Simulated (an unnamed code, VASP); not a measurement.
**Ti3H2: VASP beside the unnamed code**

The input POSCAR:

```
Ti3H2
1.0
    3.4325184011      0.0000000000      0.0000000000
   -1.7162592005      2.9726481343      0.0000000000
    0.0000000000      0.0000000000      5.3404410656
Ti H
3 2
Direct
    0.0000000000      0.0000000000      0.0000000000
    0.3333333333      0.6666666667      0.6450000000
    0.6666666667      0.3333333333      0.3550000000
    0.3333333333      0.6666666667      0.2450000000
    0.6666666667      0.3333333333      0.7550000000
```

INCAR.step1

```
SYSTEM = Ti3H2
  ALGO = Normal
  EDIFF = 1E-4
  ENCUT = 520
  GGA = PE
  ISMEAR = 0
  LASPH = .True.
  LCHARG = .False.
  LREAL = .False.
  LWAVE = .True.
  NBANDS = 27
  NELM = 100
  PREC = Accurate
  SIGMA = 0.1
```

The input INCAR.step2:

```
SYSTEM = Ti3H2
  ALGO = Normal
  EDIFF = 1E-7
  ENCUT = 520
  ISIF = 2
  ISMEAR = 0
  ISTART = 1
  LASPH = .True.
  LCHARG = .False.
  LMIXTAU = .True.
  LREAL = .False.
  LWAVE = .False.
  METAGGA = R2SCAN
  NBANDS = 27
  NELM = 100
  PREC = Accurate
  SIGMA = 0.1
```

KPOINTS

```
k-points
0
Gamma
  6 6 4
  0 0 0
```

Input for the unnamed code:

```yaml
crystal:
  lattice:
    - [3.4325184011, 0.0, 0.0]
    - [-1.7162592005, 2.9726481343, 0.0]
    - [0.0, 0.0, 5.3404410656]
  atoms:
    - { symbol: Ti, position: [0.0, 0.0, 0.0] }
    - { symbol: Ti, position: [0.3333333333, 0.6666666667, 0.645] }
    - { symbol: Ti, position: [0.6666666667, 0.3333333333, 0.355] }
    - { symbol: H, position: [0.3333333333, 0.6666666667, 0.245] }
    - { symbol: H, position: [0.6666666667, 0.3333333333, 0.755] }
basis:
  ecutwfc: 500
kpoints:
  mp_grid: { grid: [6, 6, 4] }
hamiltonian:
  xc: r2scan
scf:
  occupations: { method: gaussian, width: 0.1 }
  lower_state_search: "off"
output:
  forces: true
  stress: true
  eigenvalues: true
```

Alike in both runs: task single point; functional r2SCAN; k mesh 6 × 6 × 4; occupations gaussian, width 0.1 eV; no spin polarisation.

|  | VASP | unnamed code |
| --- | --- | --- |
| version | VASP 6.6.1 | unnamed code |
| potentials or method | VASP PAW PBE potentials, release 64 (Ti_sv, H) | scalar-relativistic, plane waves, PAW |
| plane-wave cutoff (eV) | 520 | 500 |
| valence electrons in the cell | 38 | 38 |

```csv
,VASP,unnamed code,unnamed code less VASP
gap on the k mesh at the Fermi level (eV),none,none,-
pressure (GPa),2.0,1.5,-0.55
"traceless stress, the component that is largest in VASP (GPa)",14.82,14.84,+0.022
rms of the force components (eV/Å),0.517,0.505,-0.0119
```

VASP's potentials were made for PBE, not for r2SCAN. Atom by atom the forces differ by 0.013 eV/Å (rms over components). A gap of «none» marks a metal or a gap that the smearing closes. The functional is the same, so the differences come from potentials, cutoffs and numerics.

Time and hardware:

|  | VASP | unnamed code |
| --- | --- | --- |
| wall time | not given | 5.4 s |
| run on | 1 core | 1 thread |
| processor | AMD EPYC 9R45 (Zen 5) | Arm Neoverse V2 |
| launch command | `mpirun -np 1 vasp_std > vasp.out` | `dft run input.yaml --threads 1 --pin off --max-ram 2560MiB --backend cpu --events-out ev --progress --plain --runs-dir out` |

Each run was timed once on a host shared with other jobs, which can slow it. A run may also have computed things that aren't shown. The unnamed code was a development build.
